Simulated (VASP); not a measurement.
# MgSe (F-43m) in VASP: settings compared

MgSe is run at these levels: slater exchange, lda correlation; tasks: single point.

Everything below comes from runs of VASP 6.6.1. Logs are shortened: lines on timing, memory, paths and dates and some standing lists are left out, and cuts for length are marked.

## (1) The cell of the first run

The structure is cubic, space group F-43m (No. 216). The conventional cell has a = 5.775 Å, b = 5.775 Å, c = 5.775 Å, α = 90.00°, β = 90.00°, γ = 90.00°. Mg (site symmetry -43m) has 4 Se at 2.50 Å within 3.3 Å. Within 3.3 Å of Se (site symmetry -43m) lie 4 Mg at 2.50 Å.

## (2) Single point, slater exchange, lda correlation

Contents of INCAR:

```
SYSTEM = MgSe
ALGO     = Normal         ! electronic algorithm
EDIFF    = 1E-6           ! SCF threshold, eV
ENCUT    = 600            ! plane-wave cutoff, eV
GGA      = LIBXC          ! functional
GGA_COMPAT= .FALSE.      
ISIF     = 2              ! what is computed and relaxed
ISMEAR   = 0              ! smearing method
LASPH    = .TRUE.         ! aspherical terms in the spheres
LCHARG   = .TRUE.         ! write CHGCAR
LELF     = .TRUE.         ! ELF
LIBXC1   = LDA_X        
LIBXC2   = LDA_C_PW     
LREAL    = .FALSE.        ! projectors in reciprocal space
LVHAR    = .TRUE.       
LWAVE    = .FALSE.        ! write WAVECAR
NBANDS   = 11             ! bands
NELM     = 120            ! most SCF steps
PREC     = Accurate       ! precision mode
SIGMA    = 0.01           ! smearing width, eV
```

Contents of KPOINTS:

```
k-points
0
G
  5 5 5
  0 0 0
```

Contents of POSCAR:

```
MgSe
1.0
    0.0000000000      2.8875458971      2.8875458971
    2.8875458971      0.0000000000      2.8875458971
    2.8875458971      2.8875458971      0.0000000000
Mg Se
1 1
Direct
    0.0000000000      0.0000000000      0.0000000000
    0.2500000000      0.2500000000      0.2500000000
```

Potentials or basis: VASP PAW PBE potentials, release 64 (Mg, Se).

Command:

```
$ cat potpaw_PBE.64/Mg/POTCAR potpaw_PBE.64/Se/POTCAR > POTCAR
$ mpirun -np 1 vasp_std > vasp.out
```

OUTCAR:

```text
SYSTEM = MgSe
   EDIFF = 1E-6
   ENCUT = 600
   GGA = LIBXC
   ISIF = 2
   ISMEAR = 0
   LASPH = .TRUE.
   LREAL = .FALSE.
   NELM = 120
   PREC = Accurate

 ion  position               nearest neighbor table
   1  0.000  0.000  0.000-   2 2.50   2 2.50   2 2.50   2 2.50
   2  0.250  0.250  0.250-   1 2.50   1 2.50   1 2.50   1 2.50

  LATTYP: Found a face centered cubic cell.
 ALAT       =     5.7750917942

  Lattice vectors:

 A1 = (   0.0000000000,   2.8875458971,   2.8875458971)
 A2 = (   2.8875458971,   0.0000000000,   2.8875458971)
 A3 = (   2.8875458971,   2.8875458971,   0.0000000000)

Analysis of symmetry for initial positions (statically):
=====================================================================
 Subroutine PRICEL returns:
 Original cell was already a primitive cell.

 Routine SETGRP: Setting up the symmetry group for a
 face centered cubic supercell.

 Subroutine GETGRP returns: Found 24 space group operations
 (whereof 24 operations were pure point group operations)
 out of a pool of 48 trial point group operations.

The static configuration has the point symmetry T_d .

Analysis of symmetry for dynamics (positions and initial velocities):
=====================================================================
 Subroutine PRICEL returns:
 Original cell was already a primitive cell.

 Routine SETGRP: Setting up the symmetry group for a
 face centered cubic supercell.

 Subroutine GETGRP returns: Found 24 space group operations
 (whereof 24 operations were pure point group operations)
 out of a pool of 48 trial point group operations.

The dynamic configuration has the point symmetry T_d .

 Subroutine INISYM returns: Found 24 space group operations
 (whereof 24 operations are pure point group operations),
 and found     1 'primitive' translations

----------------------------------------------------------------------------------------

                                     Primitive cell

  volume of cell :      48.1523

  direct lattice vectors                    reciprocal lattice vectors
     0.000000000  2.887545897  2.887545897    -0.173157421  0.173157421  0.173157421
     2.887545897  0.000000000  2.887545897     0.173157421 -0.173157421  0.173157421
     2.887545897  2.887545897  0.000000000     0.173157421  0.173157421 -0.173157421

  length of vectors
     4.083606570  4.083606570  4.083606570     0.299917451  0.299917451  0.299917451

  position of ions in fractional coordinates (direct lattice)
     0.000000000  0.000000000  0.000000000
     0.250000000  0.250000000  0.250000000

  ion indices of the primitive-cell ions
   primitive index   ion index
                 1           1
                 2           2

----------------------------------------------------------------------------------------

 KPOINTS: k-points

Automatic generation of k-mesh.
 Grid dimensions read from file:
 generate k-points for:    5    5    5

 Generating k-lattice:

  Cartesian coordinates                     Fractional coordinates (reciprocal lattice)
    -0.034631484  0.034631484  0.034631484     0.200000000  0.000000000  0.000000000
     0.034631484 -0.034631484  0.034631484     0.000000000  0.200000000  0.000000000
     0.034631484  0.034631484 -0.034631484     0.000000000  0.000000000  0.200000000

  Length of vectors
     0.059983490  0.059983490  0.059983490

  Shift w.r.t. Gamma in fractional coordinates (k-lattice)
     0.000000000  0.000000000  0.000000000

 Subroutine IBZKPT returns following result:
 ===========================================

 Found     10 irreducible k-points:

 Following reciprocal coordinates:
            Coordinates               Weight
  0.000000  0.000000  0.000000      1.000000
  0.200000  0.000000  0.000000      8.000000
  0.400000  0.000000  0.000000      8.000000
  0.200000  0.200000  0.000000      6.000000
  0.400000  0.200000  0.000000     24.000000
 -0.400000  0.200000  0.000000     24.000000
 -0.200000  0.200000  0.000000     12.000000
  0.400000  0.400000  0.000000      6.000000
 -0.400000  0.400000  0.000000     12.000000
 -0.400000  0.400000  0.200000     24.000000
   k-points           NKPTS =     10   k-points in BZ     NKDIM =     10   number of bands    NBANDS=     11
   number of dos      NEDOS =    301   number of ions     NIONS =      2
   total plane-waves  NPLWV =  46656
   dimension x,y,z NGX =    36 NGY =   36 NGZ =   36
   dimension x,y,z NGXF=    72 NGYF=   72 NGZF=   72
   ions per type =               1   1
   NGX,Y,Z   is equivalent  to a cutoff of  14.66, 14.66, 14.66 a.u.
   NGXF,Y,Z  is equivalent  to a cutoff of  29.31, 29.31, 29.31 a.u.
 SYSTEM =  MgSe
   PREC   = accura    normal or accurate (medium, high low for compatibility)
   ISTART =      0    job   : 0-new  1-cont  2-samecut
   ICHARG =      2    charge: 1-file 2-atom 10-const
   ISPIN  =      1    spin polarized calculation?
   LNONCOLLINEAR =      F non collinear calculations
   LSORBIT =      F    spin-orbit coupling
   LASPH  =      T    aspherical Exc in radial PAW
   ENCUT  =  600.0 eV  44.10 Ry    6.64 a.u.   8.16  8.16  8.16*2*pi/ulx,y,z
   NELM   =    120;   NELMIN=  2; NELMDL= -5     # of ELM steps
   EDIFF  = 0.1E-05   stopping-criterion for ELM
   LREAL  =      F    real-space projection
[... 7 lines left out ...]
   TEBEG  =    0.0;   TEEND  =   0.0 temperature during run
   PSTRESS=    0.0 pullay stress
   NELECT =       8.0000    total number of electrons
   NUPDOWN=      -1.0000    fix difference up-down
   EMIN   =  10.00;   EMAX   =-10.00  energy-range for DOS
   EFERMI =   0.00;   METHOD = LEGACY
   ISMEAR =     0;   SIGMA  =   0.01  broadening in eV -4-tet -1-fermi 0-gaus
   EFERMI_NEDOS =   21; number of points for ismear=-14 and -15
   IALGO  =     38    algorithm
   IMIX   =      4    mixing-type and parameters
     AMIX     =   0.40;   BMIX     =  1.00
     AMIX_MAG =   1.60;   BMIX_MAG =  1.00
  volume/ion in A,a.u.               =      24.08       162.47
  Fermi-wavevector in a.u.,A,eV,Ry     =   0.899979  1.700715 11.020216  0.809963
  Thomas-Fermi vector in A             =   2.022880
   LORBIT       =      0    0 simple, 1 ext, 2 COOP (PROOUT), +10 PAW based schemes
   GGA     = LIBXC    functional components
   LHFCALC =     F    Hartree Fock is set to
   AEXX    =    0.0000 exact exchange contribution
   IVDW    =     0    specifies the selected vdW correction
   LEPSILON=     F    determine dielectric tensor
   LRPA    =     F    only Hartree local field effects (RPA)
 non-spin polarized calculation
 Gauss-broadening in eV      SIGMA  =   0.01
  energy-cutoff  :      600.00
  volume of cell :       48.15
 maximum number of plane-waves:      1639
 NGX is ok and might be reduce to    36
   NGX = 17   NGY = 17   NGZ = 17

 number of electron       8.0000000 magnetization

 Free energy of the ion-electron system (eV)
  ---------------------------------------------------
  ext. energy  EPLUGINS =         0.00000000
  ---------------------------------------------------
  free energy    TOTEN  =        -8.40739735 eV

  energy without entropy =       -8.40739735  energy(sigma->0) =       -8.40739735

 E-fermi :   1.0750     XC(G=0):  -8.8337

 val. band max:        0.9725275448   @ k =   0.0000   0.0000   0.0000
 cond. band min:       3.7506749625   @ k =   0.0000   0.0000   0.0000
 fundamental gap:      2.7781474178
 Fermi energy:         1.0750058377

 k-point     1 :       0.0000    0.0000    0.0000
  band No.  band energies     occupation
      1     -10.9943      2.00000
      2       0.9725      2.00000
      3       0.9725      2.00000
      4       0.9725      2.00000
      5       3.7507      0.00000
      6       8.1932      0.00000
      7       8.1932      0.00000
      8       8.1932      0.00000
      9      11.4349      0.00000
     10      11.4349      0.00000
     11      12.9640      0.00000

 k-point     2 :       0.2000    0.0000    0.0000
  band No.  band energies     occupation
      1     -10.7818      2.00000
      2      -0.7056      2.00000
      3       0.8186      2.00000
      4       0.8186      2.00000
      5       5.1143      0.00000
      6       8.1153      0.00000
      7       8.4916      0.00000
      8       8.4916      0.00000
      9      10.6447      0.00000
     10      10.6447      0.00000
     11      12.2288      0.00000

 k-point     3 :       0.4000    0.0000    0.0000
  band No.  band energies     occupation
      1     -10.3859      2.00000
      2      -2.3711      2.00000
      3       0.6015      2.00000
      4       0.6015      2.00000
      5       5.3275      0.00000
      6       8.0204      0.00000
      7       8.0204      0.00000
      8       9.1861      0.00000
      9      12.2969      0.00000
     10      12.5695      0.00000
     11      12.5695      0.00000

 k-point     4 :       0.2000    0.2000    0.0000
  band No.  band energies     occupation
      1     -10.7113      2.00000
      2      -0.6477      2.00000
      3       0.4660      2.00000
      4       0.4660      2.00000
      5       5.5974      0.00000
      6       7.0076      0.00000
      7       8.8209      0.00000
      8       9.3649      0.00000
      9       9.3649      0.00000
     10      12.1182      0.00000
     11      14.8760      0.00000
[... 43 lines left out ...]
 k-point     8 :       0.4000    0.4000    0.0000
  band No.  band energies     occupation
      1     -10.1862      2.00000
      2      -2.0830      2.00000
      3      -0.1796      2.00000
      4      -0.1796      2.00000
      5       4.4441      0.00000
      6       5.9715      0.00000
      7      11.2256      0.00000
      8      11.8363      0.00000
      9      11.8363      0.00000
     10      14.1385      0.00000
     11      15.9562      0.00000

 k-point     9 :      -0.4000    0.4000    0.0000
  band No.  band energies     occupation
      1     -10.0893      2.00000
      2      -2.0491      2.00000
      3      -1.0206      2.00000
      4      -0.1075      2.00000
      5       4.8490      0.00000
      6       6.9514      0.00000
      7      10.9227      0.00000
      8      11.1223      0.00000
      9      11.3718      0.00000
     10      13.1454      0.00000
     11      16.2963      0.00000

 k-point    10 :      -0.4000    0.4000    0.2000
  band No.  band energies     occupation
      1     -10.1420      2.00000
      2      -1.9075      2.00000
      3      -0.9803      2.00000
      4      -0.2508      2.00000
      5       6.0163      0.00000
      6       7.8051      0.00000
      7       8.0609      0.00000
      8      10.4817      0.00000
      9      11.9855      0.00000
     10      13.0408      0.00000
     11      16.1019      0.00000

------------------------ aborting loop because EDIFF is reached ----------------------------------------

  FORCE on cell =-STRESS in cart. coord.  units (eV):
  Direction    XX          YY          ZZ          XY          YZ          ZX
  --------------------------------------------------------------------------------------
  -------------------------------------------------------------------------------------
  Total        0.9103000      0.9103000      0.9103000      0.0000000      0.0000000      0.0000000
  in kB       30.2885467     30.2885467     30.2885467      0.0000000      0.0000000      0.0000000
  external PRESSURE =      30.2885467 kB  Pullay stress =       0.0000000 kB

 VOLUME and BASIS-vectors are now :
 -----------------------------------------------------------------------------
  energy-cutoff  :      600.00
  volume of cell :       48.15
      direct lattice vectors                 reciprocal lattice vectors
     0.000000000  2.887545897  2.887545897    -0.173157421  0.173157421  0.173157421
     2.887545897  0.000000000  2.887545897     0.173157421 -0.173157421  0.173157421
     2.887545897  2.887545897  0.000000000     0.173157421  0.173157421 -0.173157421

 POSITION                                       TOTAL-FORCE (eV/Angst)
 -----------------------------------------------------------------------------------
      0.00000      0.00000      0.00000        -0.000000     -0.000000     -0.000000
      1.44377      1.44377      1.44377         0.000000      0.000000      0.000000
 -----------------------------------------------------------------------------------
    total drift:                                0.000000      0.000000      0.000000

  FREE ENERGIE OF THE ION-ELECTRON SYSTEM (eV)
  ---------------------------------------------------
  free  energy   TOTEN  =        -8.4073973531 eV

  energy  without entropy=       -8.4073973531  energy(sigma->0) =       -8.40739735
```

Wall time 9.4 s (1 thread of AMD EPYC 7R13 (Zen 3), shared host); peak memory 0.16 GiB.

What came out:

```
Free energy            : -8.4074 eV
Pressure               : 3.0 GPa
Band gap on the k mesh : 2.78 eV
```

Levels at points of the mesh, in eV from the valence-band top:
```tsv
k point	band 2	band 3	band 4	band 5	band 6	band 7
(0.00, 0.00, 0.00)	0.00	0.00	0.00	2.78	7.22	7.22
```

Caveat: the cell stands under pressure; the PAW data sets were made with another functional, which shifts forces and pressure a little.

(Continued in part 2 of 3.)
